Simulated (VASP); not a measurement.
# AlCo3 (Pm-3m) in VASP: further runs

The runs below take AlCo3 through single point, with PBEsol.

All numbers are computed with VASP 6.6.1; they aren't measurements. Logs are shortened: lines on timing, memory, paths and dates and some standing lists are left out, and cuts for length are marked.

### Step 1. The cell of the first run

The structure is cubic, space group Pm-3m (No. 221). Conventional cell: a = 3.319 Å, b = 3.319 Å, c = 3.319 Å, α = 90.00°, β = 90.00°, γ = 90.00°. Within 3.1 Å of Al (site symmetry m-3m) lie 12 Co at 2.35 Å. Co (site symmetry 4/mmm) has 4 Al at 2.35 Å and 8 Co at 2.35 Å within 3.1 Å.

### Step 2. Single point, PBEsol

INCAR reads:

```
PREC = Accurate
ENCUT = 520
EDIFF = 1E-6
ISMEAR = 0
SIGMA = 0.1
LREAL = F
LASPH = T
NELM = 80
ALGO = Normal
ISIF = 2
LWAVE = F
LCHARG = F
GGA = PS
NBANDS = 23
```

KPOINTS reads:

```
regular mesh
0
Gamma
  12 12 12
```

POSCAR reads:

```
AlCo3
1.0
    3.3186877435      0.0000000000      0.0000000000
    0.0000000000      3.3186877435      0.0000000000
    0.0000000000      0.0000000000      3.3186877435
Al Co
1 3
Direct
    0.0000000000      0.0000000000      0.0000000000
    0.5000000000      0.5000000000      0.0000000000
    0.5000000000      0.0000000000      0.5000000000
    0.0000000000      0.5000000000      0.5000000000
```

Potentials or basis: VASP PAW PBE potentials, release 64 (Al, Co).

The run is started by

```
cat potpaw_PBE.64/Al/POTCAR potpaw_PBE.64/Co/POTCAR > POTCAR
mpirun -np 1 vasp_std > vasp.out
```

OUTCAR:

```text
PREC = Accurate
   ENCUT = 520
   EDIFF = 1E-6
   ISMEAR = 0
   LREAL = F
   LASPH = T
   NELM = 80
   ISIF = 2
   GGA = PS

 ion  position               nearest neighbor table
   1  0.000  0.000  0.000-   2 2.35   3 2.35   4 2.35   3 2.35   4 2.35   2 2.35   4 2.35   4 2.35
                             2 2.35   3 2.35   3 2.35   2 2.35
   2  0.500  0.500  0.000-   1 2.35   3 2.35   4 2.35   3 2.35   4 2.35   1 2.35   3 2.35   3 2.35
                             1 2.35   4 2.35   4 2.35   1 2.35
   3  0.500  0.000  0.500-   1 2.35   2 2.35   4 2.35   1 2.35   2 2.35   2 2.35   4 2.35   2 2.35
                             1 2.35   4 2.35   1 2.35   4 2.35
   4  0.000  0.500  0.500-   1 2.35   2 2.35   3 2.35   1 2.35   2 2.35   1 2.35   3 2.35   1 2.35
                             2 2.35   3 2.35   2 2.35   3 2.35

  LATTYP: Found a simple cubic cell.
 ALAT       =     3.3186877435

  Lattice vectors:

 A1 = (   3.3186877435,   0.0000000000,   0.0000000000)
 A2 = (   0.0000000000,   3.3186877435,   0.0000000000)
 A3 = (   0.0000000000,   0.0000000000,   3.3186877435)

Analysis of symmetry for initial positions (statically):
=====================================================================
 Subroutine PRICEL returns:
 Original cell was already a primitive cell.

 Routine SETGRP: Setting up the symmetry group for a
 simple cubic supercell.

 Subroutine GETGRP returns: Found 48 space group operations
 (whereof 48 operations were pure point group operations)
 out of a pool of 48 trial point group operations.

The static configuration has the point symmetry O_h .

Analysis of symmetry for dynamics (positions and initial velocities):
=====================================================================
 Subroutine PRICEL returns:
 Original cell was already a primitive cell.

 Routine SETGRP: Setting up the symmetry group for a
 simple cubic supercell.

 Subroutine GETGRP returns: Found 48 space group operations
 (whereof 48 operations were pure point group operations)
 out of a pool of 48 trial point group operations.

The dynamic configuration has the point symmetry O_h .

 Subroutine INISYM returns: Found 48 space group operations
 (whereof 48 operations are pure point group operations),
 and found     1 'primitive' translations

----------------------------------------------------------------------------------------

                                     Primitive cell

  volume of cell :      36.5510

  direct lattice vectors                    reciprocal lattice vectors
     3.318687743  0.000000000  0.000000000     0.301323920  0.000000000  0.000000000
[... 93 lines left out ...]
   NSW    =      0    number of steps for IOM
   IBRION =     -1    ionic relax: 0-MD 1-quasi-New 2-CG
   NFREE  =      0    steps in history (QN), initial steepest desc. (CG)
   ISIF   =      2    stress and relaxation
   ISYM   =      2    0-nonsym 1-usesym 2-fastsym
   POTIM  = 0.5000    time-step for ionic-motion
   TEBEG  =    0.0;   TEEND  =   0.0 temperature during run
   PSTRESS=    0.0 pullay stress
   NELECT =      30.0000    total number of electrons
   NUPDOWN=      -1.0000    fix difference up-down
   EMIN   =  10.00;   EMAX   =-10.00  energy-range for DOS
   EFERMI =   0.00;   METHOD = LEGACY
   ISMEAR =     0;   SIGMA  =   0.10  broadening in eV -4-tet -1-fermi 0-gaus
   EFERMI_NEDOS =   21; number of points for ismear=-14 and -15
   IALGO  =     38    algorithm
   IMIX   =      4    mixing-type and parameters
     AMIX     =   0.40;   BMIX     =  1.00
     AMIX_MAG =   1.60;   BMIX_MAG =  1.00
  volume/ion in A,a.u.               =       9.14        61.66
  Fermi-wavevector in a.u.,A,eV,Ry     =   1.532788  2.896550 31.966074  2.349440
  Thomas-Fermi vector in A             =   2.639946
   LORBIT       =      0    0 simple, 1 ext, 2 COOP (PROOUT), +10 PAW based schemes
   GGA     = PS    functional components
   LHFCALC =     F    Hartree Fock is set to
   AEXX    =    0.0000 exact exchange contribution
   IVDW    =     0    specifies the selected vdW correction
   LEPSILON=     F    determine dielectric tensor
   LRPA    =     F    only Hartree local field effects (RPA)
 non-spin polarized calculation
 Gauss-broadening in eV      SIGMA  =   0.10
  energy-cutoff  :      520.00
  volume of cell :       36.55
 maximum number of plane-waves:      1021
 NGX is ok and might be reduce to    28
   NGX = 13   NGY = 13   NGZ = 13

 number of electron      29.9999981 magnetization

 Free energy of the ion-electron system (eV)
  ---------------------------------------------------
  ext. energy  EPLUGINS =         0.00000000
  ---------------------------------------------------
  free energy    TOTEN  =       -27.14875888 eV

  energy without entropy =      -27.11923534  energy(sigma->0) =      -27.13399711

 E-fermi :  13.0341     XC(G=0): -14.1141

 val. band max:       13.0335758348   @ k =   0.4167   0.3333   0.0000
 cond. band min:      13.0407261129   @ k =   0.2500   0.1667   0.0833
 fundamental gap:      0.0071502781
 Fermi energy:        13.0341113880

 k-point     1 :       0.0000    0.0000    0.0000
  band No.  band energies     occupation
      1       1.8416      2.00000
      2       7.3548      2.00000
      3       8.4393      2.00000
      4       8.4393      2.00000
      5       8.9553      2.00000
      6       8.9553      2.00000
[... 613 lines left out ...]
     22      22.9127      0.00000
     23      25.1244      0.00000

 [... further k-points ...]

------------------------ aborting loop because EDIFF is reached ----------------------------------------

  FORCE on cell =-STRESS in cart. coord.  units (eV):
  Direction    XX          YY          ZZ          XY          YZ          ZX
  --------------------------------------------------------------------------------------
  -------------------------------------------------------------------------------------
  Total       11.1366528     11.1366528     11.1366528      0.0000000      0.0000000      0.0000000
  in kB      488.1643827    488.1643827    488.1643827      0.0000000      0.0000000      0.0000000
  external PRESSURE =     488.1643827 kB  Pullay stress =       0.0000000 kB

 VOLUME and BASIS-vectors are now :
 -----------------------------------------------------------------------------
  energy-cutoff  :      520.00
  volume of cell :       36.55
      direct lattice vectors                 reciprocal lattice vectors
     3.318687743  0.000000000  0.000000000     0.301323920  0.000000000  0.000000000
     0.000000000  3.318687743  0.000000000     0.000000000  0.301323920  0.000000000
     0.000000000  0.000000000  3.318687743     0.000000000  0.000000000  0.301323920

 POSITION                                       TOTAL-FORCE (eV/Angst)
 -----------------------------------------------------------------------------------
      0.00000      0.00000      0.00000         0.000000      0.000000      0.000000
      1.65934      1.65934      0.00000         0.000000      0.000000      0.000000
      1.65934      0.00000      1.65934         0.000000      0.000000      0.000000
      0.00000      1.65934      1.65934         0.000000      0.000000      0.000000
 -----------------------------------------------------------------------------------
    total drift:                                0.000000      0.000000      0.000000

  FREE ENERGIE OF THE ION-ELECTRON SYSTEM (eV)
  ---------------------------------------------------
  free  energy   TOTEN  =       -27.1487588834 eV

  energy  without entropy=      -27.1192353354  energy(sigma->0) =      -27.13399711
```

stdout:

```text
POSCAR found type information on POSCAR AlCo
 POSCAR found :  2 types and       4 ions
 scaLAPACK will be used
 -----------------------------------------------------------------------------
|                                                                             |
|                                                                             |
|     You enforced a specific xc type in the INCAR file but a different       |
|     I HOPE YOU KNOW WHAT YOU ARE DOING!                                     |
|                                                                             |
 -----------------------------------------------------------------------------

 LDA part: xc-table for (Slater+PW92), standard interpolation
 POSCAR, INCAR and KPOINTS ok, starting setup
 FFT: planning ... GRIDC
 FFT: planning ... GRID_SOFT
 FFT: planning ... GRID
 WAVECAR not read
 entering main loop
```

Run time: 34 s. Hardware: 1 thread of Intel Xeon 6975P-C (Granite Rapids), shared host; peak memory 0.19 GiB.

What came out:

| Item | Value |
| --- | --- |
| Free energy | -27.1488 eV |
| Pressure | 48.8 GPa |
| Band gap on the k mesh | zero (bands 15 and 16 overlap by 1.45 eV) |

Caveat: the cell stands under pressure; the PAW data sets were made with another functional, which shifts forces and pressure a little; the run has no spin polarisation. Spin polarisation is off, so any magnetic state and its effect on volume and gap are missing.

### Step 3. Single point, PBEsol

This run uses another cell than the first one, of 9.82 Å³/atom.

INCAR reads:

```
ALGO = Normal
EDIFF = 1E-6
ENCUT = 520
GGA = PS
ISIF = 2
ISMEAR = 0
LASPH = True
LCHARG = True
LELF = True
LREAL = False
LVHAR = True
LWAVE = False
NBANDS = 23
NELM = 100
PREC = Accurate
SIGMA = 0.1
```

KPOINTS reads:

```
k-points
0
Gamma
  12 12 12
```

POSCAR reads:

```
AlCo3
1.0
    3.3996630848      0.0000000000      0.0000000000
    0.0000000000      3.3996630848      0.0000000000
    0.0000000000      0.0000000000      3.3996630848
Al Co
1 3
Direct
    0.0000000000      0.0000000000      0.0000000000
    0.5000000000      0.5000000000      0.0000000000
    0.5000000000      0.0000000000      0.5000000000
    0.0000000000      0.5000000000      0.5000000000
```

Potentials or basis: VASP PAW PBE potentials, release 64 (Al, Co).

The run is started by

```
cat potpaw_PBE.64/Al/POTCAR potpaw_PBE.64/Co/POTCAR > POTCAR
mpirun -np 1 vasp_std > vasp.out
```

Run time: 38 s. Hardware: 1 thread of Intel Xeon 6975P-C (Granite Rapids), shared host; peak memory 0.19 GiB.

Results (log left out):

```yaml
Free_energy: -27.7375 eV
Pressure: 21.6 GPa
Band_gap_on_the_k_mesh: zero (bands 15 and 16 overlap by 1.29 eV)
```

Levels at points of the mesh, in eV from the Fermi level:
```
           k point  band 12  band 13  band 14  band 15  band 16  band 17  band 18  band 19
(0.00, 0.00, 0.00)     0.08     0.65     0.93     0.93     0.93     1.18     1.18     1.18
(0.50, 0.00, 0.00)    -0.84    -0.73    -0.73    -0.51     0.18     0.93     6.61     6.61
(0.50, 0.50, 0.00)    -0.97    -0.97    -0.85    -0.38    -0.36    -0.03     2.01     2.01
(0.50, 0.50, 0.50)    -1.00    -1.00    -0.53    -0.53    -0.12     0.67     0.67     0.67
```

Caveat: the cell stands under pressure; the PAW data sets were made with another functional, which shifts forces and pressure a little; the run has no spin polarisation.
